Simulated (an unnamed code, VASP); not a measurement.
# Two plane-wave programs on BeSi

The input INCAR:

```
SYSTEM = BeSi
PREC = Accurate ; ENCUT = 600
EDIFF = 1E-7 ; ISMEAR = 0
SIGMA = 0.1 ; LREAL = .False.
LASPH = .True. ; NELM = 100
ALGO = Normal ; ISIF = 3
LWAVE = .False. ; LCHARG = .False.
GGA = PE ; IBRION = 2
NSW = 90 ; EDIFFG = -0.04
```

File KPOINTS:

```
regular mesh
0
Gamma
  6 6 6
  0 0 0
```

Contents of POSCAR:

```
BeSi
1.0
   -1.9700764900      1.9700764900      3.0992314100
    1.9700764900     -1.9700764900      3.0992314100
    1.9700764900      1.9700764900     -3.0992314100
Be Si
2 2
Direct
    0.1536144600      0.1536144600      0.0000000000
    0.8463855400      0.8463855400      0.0000000000
    0.5000000000      0.5000000000      0.0000000000
    0.7500000000      0.2500000000      0.5000000000
```

Input for the unnamed code:

```yaml
crystal:
  lattice:
    - [-1.97007649, 1.97007649, 3.09923141]
    - [1.97007649, -1.97007649, 3.09923141]
    - [1.97007649, 1.97007649, -3.09923141]
  atoms:
    - { symbol: Be, position: [0.15361446, 0.15361446, 0.0] }
    - { symbol: Be, position: [0.84638554, 0.84638554, 0.0] }
    - { symbol: Si, position: [0.5, 0.5, 0.0] }
    - { symbol: Si, position: [0.75, 0.25, 0.5] }
basis:
  ecutwfc: 420
kpoints:
  mp_grid: { grid: [6, 6, 6] }
hamiltonian:
  xc: pbe
scf:
  occupations: { method: gaussian, width: 0.1 }
  lower_state_search: "off"
output:
  forces: true
  stress: true
  eigenvalues: true
relax:
  adjacent_minimum: "off"
  f_tol: 0.04
  max_steps: 70
  cell: { stress_tol: 0.4 }
```

Alike in both runs: task relaxation of cell and atoms; functional PBE; k mesh 6 × 6 × 6; occupations gaussian, width 0.1 eV; no spin polarisation.

|  | VASP | unnamed code |
| --- | --- | --- |
| version | VASP 6.6.1 | unnamed code |
| potentials or method | VASP PAW PBE potentials, release 64 (Be, Si), cutoff 600 eV | scalar-relativistic, plane waves, PAW |
| valence electrons in the cell | 12 | 12 |

```csv
,VASP,unnamed code,unnamed code less VASP
"gap on the k mesh at the Fermi level, each at its own relaxed structure (eV)",none,none,-
relaxed volume (Å³/atom),14.93,14.93,-0.006
relaxed length of the cell vector where the two differ most in proportion (Å),4.610,4.608,-0.0026
```

A gap of «none» marks a metal or a gap that the smearing closes.

The k mesh is coarse, so the values compare programs but aren't converged. Noted on VASP's run: the volume moved by over 15 %.

Run times:

- unnamed code: 5 s of wall time on 1 thread of an AMD EPYC 9R05 (Zen 5), started by `dft run input.yaml --threads 1 --pin off --max-ram 2560MiB --backend cpu --events-out ev --progress --plain --runs-dir out`.

Each run was timed once on a host shared with other jobs, which can slow it. The unnamed code's time covers its whole relaxation, of 9 steps. The unnamed code was a development build. These times show the scale of the cost.
